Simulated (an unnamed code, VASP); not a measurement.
# Ga2O3 in VASP and in the unnamed code

```xyz
10
Lattice="2.5287 1.4600 4.5411 -2.5287 1.4600 4.5411 0.0000 -2.9199 4.5411" Properties=species:S:1:pos:R:3 pbc="T T T"
Ga    0.0000    0.0000    8.7755
Ga    0.0000    0.0000   11.6593
Ga    0.0000    0.0000    1.9639
Ga    0.0000    0.0000    4.8477
O     0.9957   -1.4600    5.6763
O     1.7622    0.1323    7.9469
O    -1.7622   -0.1323    5.6763
O     0.7665    1.5923    5.6763
O    -0.7665   -1.5923    7.9469
O    -0.9957    1.4600    7.9469
```

Alike in both runs: functional PBE; k mesh 6 × 6 × 6; occupations gaussian, width 0.1 eV; no spin polarisation.

The unnamed code relaxed the structure, and its values are those at the end. VASP's run is a single point on that final structure, the one shown.

|  | VASP | unnamed code |
| --- | --- | --- |
| version | VASP 6.6.1 | unnamed code |
| potentials or method | VASP PAW PBE potentials, release 64 (Ga_d, O) | scalar-relativistic, plane waves, PAW |
| plane-wave cutoff (eV) | 600 | 420 |
| valence electrons in the cell | 88 | 88 |

```csv
,VASP,unnamed code,unnamed code less VASP
gap on the k mesh at the Fermi level (eV),2.39,2.40,+0.008
least direct gap on the mesh (eV),2.63,2.63,+0.007
pressure (GPa),0.7,0.0,-0.71
rms of the force components (eV/Å),0.004,0.000,-0.0039
```

The functional is the same, so the differences come from potentials, cutoffs and numerics.

Time and hardware:

|  | VASP | unnamed code |
| --- | --- | --- |
| wall time | not given | 28 s |
| run on | 1 core | 4 threads |
| processor | virtual AMD Turin | AMD EPYC 7R43 (Zen 3) |
| launch command | `mpirun -np 1 vasp_std > vasp.out` | `dft run input.yaml --threads 4 --pin off --max-ram 10240MiB --backend cpu --events-out ev --progress --plain --runs-dir out` |

Each time is that of a single run on a host shared with other jobs, which can slow it. The unnamed code's time covers its whole relaxation, of 8 steps. The unnamed code was a development build. These times show the scale of the cost.
